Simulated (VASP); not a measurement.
# Al18SiH4 in VASP: single point with LDA

Aim: the single point of Al18SiH4 with LDA.

Everything below comes from runs of VASP 6.6.1. Logs are shortened: lines on timing, memory, paths and dates and some standing lists are left out, and cuts for length are marked.

**1. The cell of the first run**

The cell holds a slab with vacuum, 23 atoms: a = 12.150 Å, b = 5.728 Å, c = 17.864 Å, α = 90.00°, β = 90.00°, γ = 90.00°.

**2. Single point, LDA**

Contents of INCAR:

```
SYSTEM = Al18SiH4
PREC     = Accurate       ! precision mode
ENCUT    = 400            ! plane-wave cutoff, eV
EDIFF    = 1E-6           ! SCF threshold, eV
ISMEAR   = -1             ! smearing method
SIGMA    = 0.05           ! smearing width, eV
LREAL    = .FALSE.        ! projectors in reciprocal space
LASPH    = .TRUE.         ! aspherical terms in the spheres
NELM     = 120            ! most SCF steps
ALGO     = Normal         ! electronic algorithm
ISIF     = 2              ! what is computed and relaxed
LWAVE    = .FALSE.        ! write WAVECAR
LCHARG   = .FALSE.        ! write CHGCAR
NBANDS   = 48             ! bands
GGA_COMPAT= .FALSE.      
NELMDL   = -8
```

Contents of KPOINTS:

```
regular mesh
0
G
  1 2 1
  0 0 0
```

Contents of POSCAR:

```
Al18SiH4
1.0
   12.1500000000      0.0000000000      0.0000000000
    0.0000000000      5.7275650000      0.0000000000
    0.0000000000      0.0000000000     17.8637820000
Al Si H
18 1 4
Direct
    0.0000000000      0.0000000000      0.0559791874
    0.3333333333      0.0000000000      0.0559791874
    0.6666666667      0.0000000000      0.0559791874
    0.0000000000      0.5000030554      0.0559791874
    0.3333333333      0.5000030554      0.0559791874
    0.6666666667      0.5000030554      0.0559791874
    0.1666666667      0.2500015277      0.1365668255
    0.5000411523      0.2500015277      0.1365724235
    0.8333086420      0.2500189871      0.1365668255
    0.1666666667      0.7500045831      0.1366060110
    0.5000329218      0.7500045831      0.1365892172
    0.8333086420      0.7499871237      0.1365780214
   -0.0000576132      0.0000349189      0.2237712037
    0.3333333333      0.0000523783      0.2236648432
    0.6667407407      0.0002095131      0.2239279454
   -0.0000576132      0.4999506771      0.2237656057
    0.3333415638      0.4999332177      0.2236704411
    0.6667242798      0.4997760829      0.2238943579
    0.7690781893      0.1713468114      0.5004819248
    0.8531358025      0.3408429237      0.4726322791
    0.6581234568      0.2405210591      0.4719549309
    0.7964115226     -0.0682139792      0.4729681542
    0.7684444444      0.1722023233      0.5841092329
```

Potentials or basis: VASP PAW LDA potentials, release 64 (Al, Si, H).

Run with:

```sh
> cat potpaw_LDA.64/Al/POTCAR potpaw_LDA.64/Si/POTCAR potpaw_LDA.64/H/POTCAR > POTCAR
> mpirun -np 1 vasp_std > vasp.out
```

OUTCAR:

```text
SYSTEM = Al18SiH4
   PREC = Accurate
   ENCUT = 400
   EDIFF = 1E-6
   ISMEAR = -1
   LREAL = .FALSE.
   LASPH = .TRUE.
   NELM = 120
   ISIF = 2
   NELMDL = -8

 ion  position               nearest neighbor table
   1  0.000  0.000  0.056-   4 2.86   4 2.86   7 2.87   9 2.87  10 2.87  12 2.87  13 3.00
   2  0.333  0.000  0.056-   5 2.86   5 2.86   7 2.87  10 2.87   8 2.87  11 2.87  14 3.00
   3  0.667  0.000  0.056-   6 2.86   6 2.86   8 2.87   9 2.87  11 2.87  12 2.87  15 3.00
   4  0.000  0.500  0.056-   1 2.86   1 2.86   7 2.87   9 2.87  12 2.87  10 2.87  16 3.00
   5  0.333  0.500  0.056-   2 2.86   2 2.86   7 2.87  10 2.87   8 2.87  11 2.87  17 3.00
   6  0.667  0.500  0.056-   3 2.86   3 2.86   8 2.87   9 2.87  12 2.87  11 2.87  18 3.00
   7  0.167  0.250  0.137-  10 2.86  10 2.86   5 2.87   2 2.87   1 2.87   4 2.87  14 2.93  17 2.93
                            16 2.93  13 2.93
   8  0.500  0.250  0.137-  11 2.86  11 2.86   6 2.87   3 2.87   2 2.87   5 2.87  17 2.93  14 2.93
                            18 2.93  15 2.93
   9  0.833  0.250  0.137-  12 2.86  12 2.86   6 2.87   3 2.87   4 2.87   1 2.87  16 2.93  13 2.93
                            18 2.93  15 2.93
  10  0.167  0.750  0.137-   7 2.86   7 2.86   2 2.87   1 2.87   5 2.87   4 2.87  14 2.93  17 2.93
                            13 2.93  16 2.93
  11  0.500  0.750  0.137-   8 2.86   8 2.86   3 2.87   6 2.87   2 2.87   5 2.87  14 2.93  17 2.93
                            18 2.93  15 2.93
  12  0.833  0.750  0.137-   9 2.86   9 2.86   6 2.87   3 2.87   4 2.87   1 2.87  16 2.93  13 2.93
                            18 2.93  15 2.93
  13  1.000  0.000  0.224-  16 2.86  16 2.86   9 2.93  12 2.93  10 2.93   7 2.93   1 3.00
  14  0.333  0.000  0.224-  17 2.86  17 2.86  10 2.93   7 2.93   8 2.93  11 2.93   2 3.00
  15  0.667  0.000  0.224-  18 2.86  18 2.87   9 2.93   8 2.93  12 2.93  11 2.93   3 3.00
  16  1.000  0.500  0.224-  13 2.86  13 2.86   9 2.93  12 2.93  10 2.93   7 2.93   4 3.00
  17  0.333  0.500  0.224-  14 2.86  14 2.86   7 2.93  10 2.93   8 2.93  11 2.93   5 3.00
  18  0.667  0.500  0.224-  15 2.86  15 2.87   9 2.93   8 2.93  12 2.93  11 2.93   6 3.00
  19  0.769  0.171  0.500-  23 1.49  20 1.49  21 1.49  22 1.49
  20  0.853  0.341  0.473-  19 1.49
  21  0.658  0.241  0.472-  19 1.49
  22  0.796  0.932  0.473-  19 1.49
  23  0.768  0.172  0.584-  19 1.49

  LATTYP: Found a simple orthorhombic cell.
 ALAT       =     5.7275650000
 B/A-ratio  =     2.1213203167
 C/A-ratio  =     3.1189138840

  Lattice vectors:

 A1 = (   0.0000000000,  -5.7275650000,   0.0000000000)
 A2 = (  12.1500000000,   0.0000000000,   0.0000000000)
 A3 = (   0.0000000000,   0.0000000000,  17.8637820000)

Analysis of symmetry for initial positions (statically):
=====================================================================
 Subroutine PRICEL returns:
 Original cell was already a primitive cell.

 Routine SETGRP: Setting up the symmetry group for a
 simple orthorhombic supercell.

 Subroutine GETGRP returns: Found  1 space group operations
 (whereof  1 operations were pure point group operations)
 out of a pool of  8 trial point group operations.

The static configuration has the point symmetry C_1 .

Analysis of symmetry for dynamics (positions and initial velocities):
=====================================================================
 Subroutine PRICEL returns:
 Original cell was already a primitive cell.

 Routine SETGRP: Setting up the symmetry group for a
 simple orthorhombic supercell.

 Subroutine GETGRP returns: Found  1 space group operations
 (whereof  1 operations were pure point group operations)
 out of a pool of  8 trial point group operations.

The dynamic configuration has the point symmetry C_1 .

 Subroutine INISYM returns: Found  1 space group operations
 (whereof  1 operations are pure point group operations),
 and found     1 'primitive' translations

----------------------------------------------------------------------------------------

                                     Primitive cell

  volume of cell :    1243.1391

  direct lattice vectors                    reciprocal lattice vectors
    12.150000000  0.000000000  0.000000000     0.082304527  0.000000000  0.000000000
     0.000000000  5.727565000  0.000000000     0.000000000  0.174594265  0.000000000
     0.000000000  0.000000000 17.863782000     0.000000000  0.000000000  0.055979187

  length of vectors
    12.150000000  5.727565000 17.863782000     0.082304527  0.174594265  0.055979187

  position of ions in fractional coordinates (direct lattice)
     0.000000000  0.000000000  0.055979187
     0.333333333  0.000000000  0.055979187
     0.666666667  0.000000000  0.055979187
     0.000000000  0.500003055  0.055979187
     0.333333333  0.500003055  0.055979187
     0.666666667  0.500003055  0.055979187
[... 15 lines left out ...]
     0.796411523  0.931786021  0.472968154
     0.768444444  0.172202323  0.584109233

  ion indices of the primitive-cell ions
   primitive index   ion index
                 1           1
                 2           2
                 3           3
                 4           4
                 5           5
                 6           6
[... 15 lines left out ...]
                22          22
                23          23

----------------------------------------------------------------------------------------

 KPOINTS: regular mesh

Automatic generation of k-mesh.
 Grid dimensions read from file:
 generate k-points for:    1    2    1

 Generating k-lattice:

  Cartesian coordinates                     Fractional coordinates (reciprocal lattice)
     0.082304527  0.000000000  0.000000000     1.000000000  0.000000000  0.000000000
     0.000000000  0.087297132  0.000000000     0.000000000  0.500000000  0.000000000
     0.000000000  0.000000000  0.055979187     0.000000000  0.000000000  1.000000000

  Length of vectors
     0.082304527  0.087297132  0.055979187

  Shift w.r.t. Gamma in fractional coordinates (k-lattice)
     0.000000000  0.000000000  0.000000000

 Subroutine IBZKPT returns following result:
 ===========================================

 Found      2 irreducible k-points:

 Following reciprocal coordinates:
            Coordinates               Weight
  0.000000  0.000000  0.000000      1.000000
  0.000000  0.500000  0.000000      1.000000
   k-points           NKPTS =      2   k-points in BZ     NKDIM =      2   number of bands    NBANDS=     48
   number of dos      NEDOS =    301   number of ions     NIONS =     23
   total plane-waves  NPLWV = 384000
   dimension x,y,z NGX =    80 NGY =   40 NGZ =  120
   dimension x,y,z NGXF=   160 NGYF=   80 NGZF=  240
   ions per type =              18   1   4
   NGX,Y,Z   is equivalent  to a cutoff of  10.95, 11.61, 11.17 a.u.
   NGXF,Y,Z  is equivalent  to a cutoff of  21.89, 23.22, 22.34 a.u.
 SYSTEM =  Al18SiH4
   PREC   = accura    normal or accurate (medium, high low for compatibility)
   ISTART =      0    job   : 0-new  1-cont  2-samecut
   ICHARG =      2    charge: 1-file 2-atom 10-const
   ISPIN  =      1    spin polarized calculation?
   LNONCOLLINEAR =      F non collinear calculations
   LSORBIT =      F    spin-orbit coupling
   LASPH  =      T    aspherical Exc in radial PAW
   ENCUT  =  400.0 eV  29.40 Ry    5.42 a.u.  19.81  9.34 29.13*2*pi/ulx,y,z
   NELM   =    120;   NELMIN=  2; NELMDL= -8     # of ELM steps
   EDIFF  = 0.1E-05   stopping-criterion for ELM
   LREAL  =      F    real-space projection
   EDIFFG = 0.1E-04   stopping-criterion for IOM
   NSW    =      0    number of steps for IOM
   IBRION =     -1    ionic relax: 0-MD 1-quasi-New 2-CG
   NFREE  =      0    steps in history (QN), initial steepest desc. (CG)
   ISIF   =      2    stress and relaxation
   ISYM   =      2    0-nonsym 1-usesym 2-fastsym
   POTIM  = 0.5000    time-step for ionic-motion
   TEBEG  =    0.0;   TEEND  =   0.0 temperature during run
   PSTRESS=    0.0 pullay stress
   NELECT =      62.0000    total number of electrons
   NUPDOWN=      -1.0000    fix difference up-down
   EMIN   =  10.00;   EMAX   =-10.00  energy-range for DOS
   EFERMI =   0.00;   METHOD = LEGACY
   ISMEAR =    -1;   SIGMA  =   0.05  broadening in eV -4-tet -1-fermi 0-gaus
   EFERMI_NEDOS =   21; number of points for ismear=-14 and -15
   IALGO  =     38    algorithm
   IMIX   =      4    mixing-type and parameters
     AMIX     =   0.40;   BMIX     =  1.00
     AMIX_MAG =   1.60;   BMIX_MAG =  1.00
  volume/ion in A,a.u.               =      54.05       364.74
  Fermi-wavevector in a.u.,A,eV,Ry     =   0.602604  1.138757  4.940708  0.363132
  Thomas-Fermi vector in A             =   1.655274
   LORBIT       =      0    0 simple, 1 ext, 2 COOP (PROOUT), +10 PAW based schemes
   GGA     = CA    functional components
   LHFCALC =     F    Hartree Fock is set to
   AEXX    =    0.0000 exact exchange contribution
   IVDW    =     0    specifies the selected vdW correction
   LEPSILON=     F    determine dielectric tensor
   LRPA    =     F    only Hartree local field effects (RPA)
 non-spin polarized calculation
  energy-cutoff  :      400.00
  volume of cell :     1243.14
 maximum number of plane-waves:     22599
 NGX is ok and might be reduce to    80

 number of electron      62.0000000 magnetization

 Free energy of the ion-electron system (eV)
  ---------------------------------------------------
  ext. energy  EPLUGINS =         0.00000000
  ---------------------------------------------------
  free energy    TOTEN  =       -82.78432603 eV

  energy without entropy =      -82.58804069  energy(sigma->0) =      -82.68618336

 E-fermi :  -1.5253     XC(G=0):  -4.2256

 val. band max:       -1.6904955970   @ k =   0.0000   0.0000   0.0000
 cond. band min:      -1.5219775490   @ k =   0.0000   0.5000   0.0000
 fundamental gap:      0.1685180480
 Fermi energy:        -1.5253010553

 k-point     1 :       0.0000    0.0000    0.0000
  band No.  band energies     occupation
      1     -10.5559      2.00000
      2     -10.3343      2.00000
      3      -9.5859      2.00000
      4      -9.5830      2.00000
      5      -7.0742      2.00000
      6      -6.6344      2.00000
[... 35 lines left out ...]
     42       1.1639      0.00000
     43       1.3494      0.00000

 k-point     2 :       0.0000    0.5000    0.0000
  band No.  band energies     occupation
      1     -10.3034      2.00000
      2      -9.4408      2.00000
      3      -9.4400      2.00000
      4      -8.4782      2.00000
      5      -8.4777      2.00000
      6      -8.4757      2.00000
[... 35 lines left out ...]
     42       0.7906      0.00000
     43       1.7569      0.00000
 [bands above 43 left out]

------------------------ aborting loop because EDIFF is reached ----------------------------------------

  FORCE on cell =-STRESS in cart. coord.  units (eV):
  Direction    XX          YY          ZZ          XY          YZ          ZX
  --------------------------------------------------------------------------------------
  -------------------------------------------------------------------------------------
  Total      -16.9057282    -31.8664250      4.5296979      0.0029951      0.0072277     -0.0113983
  in kB      -21.7883704    -41.0699535      5.8379464      0.0038601      0.0093151     -0.0146903
  external PRESSURE =     -19.0067925 kB  Pullay stress =       0.0000000 kB

 VOLUME and BASIS-vectors are now :
 -----------------------------------------------------------------------------
  energy-cutoff  :      400.00
  volume of cell :     1243.14
      direct lattice vectors                 reciprocal lattice vectors
    12.150000000  0.000000000  0.000000000     0.082304527  0.000000000  0.000000000
     0.000000000  5.727565000  0.000000000     0.000000000  0.174594265  0.000000000
     0.000000000  0.000000000 17.863782000     0.000000000  0.000000000  0.055979187

 POSITION                                       TOTAL-FORCE (eV/Angst)
 -----------------------------------------------------------------------------------
      0.00000      0.00000      1.00000         0.002363      0.002714     -0.342594
      4.05000      0.00000      1.00000        -0.001570      0.005945     -0.348173
      8.10000      0.00000      1.00000        -0.000980      0.006413     -0.339687
      0.00000      2.86380      1.00000         0.001976     -0.002724     -0.342299
      4.05000      2.86380      1.00000        -0.001151     -0.005890     -0.347797
      8.10000      2.86380      1.00000        -0.000743     -0.006456     -0.339269
[... 15 lines left out ...]
      9.67640      5.33687      8.44900        -0.002267      0.018978      0.003620
      9.33660      0.98630     10.43440        -0.002413      0.001843     -0.026792
 -----------------------------------------------------------------------------------
    total drift:                                0.000112      0.000040      0.000032

  FREE ENERGIE OF THE ION-ELECTRON SYSTEM (eV)
  ---------------------------------------------------
  free  energy   TOTEN  =       -82.7843260300 eV

  energy  without entropy=      -82.5880406906  energy(sigma->0) =      -82.68618336
```

Wall time 2.5 min (1 thread of Intel Xeon 8481C, shared host); peak memory 0.61 GiB.

Results:

- Free energy: -82.7843 eV
- Largest force: 0.348 eV/Å
- Band gap on the k mesh: zero (bands 31 and 32 overlap by 0.60 eV)

Forces in eV/Å, atoms in the order of the input:
```
Al   0.002  0.003 -0.343
Al  -0.002  0.006 -0.348
Al  -0.001  0.006 -0.340
Al   0.002 -0.003 -0.342
Al  -0.001 -0.006 -0.348
Al  -0.001 -0.006 -0.339
Al  -0.001  0.000  0.114
Al   0.003  0.000  0.115
Al  -0.002  0.000  0.113
Al  -0.002  0.000  0.118
Al   0.003  0.000  0.117
Al  -0.002  0.000  0.115
Al  -0.003  0.000  0.237
Al   0.000  0.001  0.233
Al   0.003  0.002  0.244
Al  -0.002  0.000  0.237
Al   0.000 -0.001  0.233
Al   0.002 -0.003  0.242
Si  -0.009  0.002 -0.046
H   -0.012 -0.014  0.005
H    0.024 -0.008  0.008
H   -0.002  0.019  0.004
H   -0.002  0.002 -0.027
```

Levels at points of the mesh, in eV from the Fermi level:
| k point | band 26 | band 27 | band 28 | band 29 | band 30 | band 31 | band 32 | band 33 | band 34 | band 35 |
| --- | --- | --- | --- | --- | --- | --- | --- | --- | --- | --- |
| (0.00, 0.00, 0.00) | -1.03 | -1.03 | -0.92 | -0.60 | -0.60 | -0.49 | -0.49 | -0.17 | -0.17 | 0.68 |
| (0.00, 0.50, 0.00) | -0.24 | 0.00 | 0.01 | 0.01 | 0.01 | 0.11 | 0.11 | 0.74 | 0.74 | 1.69 |

Caveat: the k points lie up to 0.55 Å⁻¹ apart, too coarse for converged energies and pressures of a metal; there is no dipole correction, which matters where the two faces differ.

The gap in the log of VASP goes by the Fermi energy; the results here count the filled bands.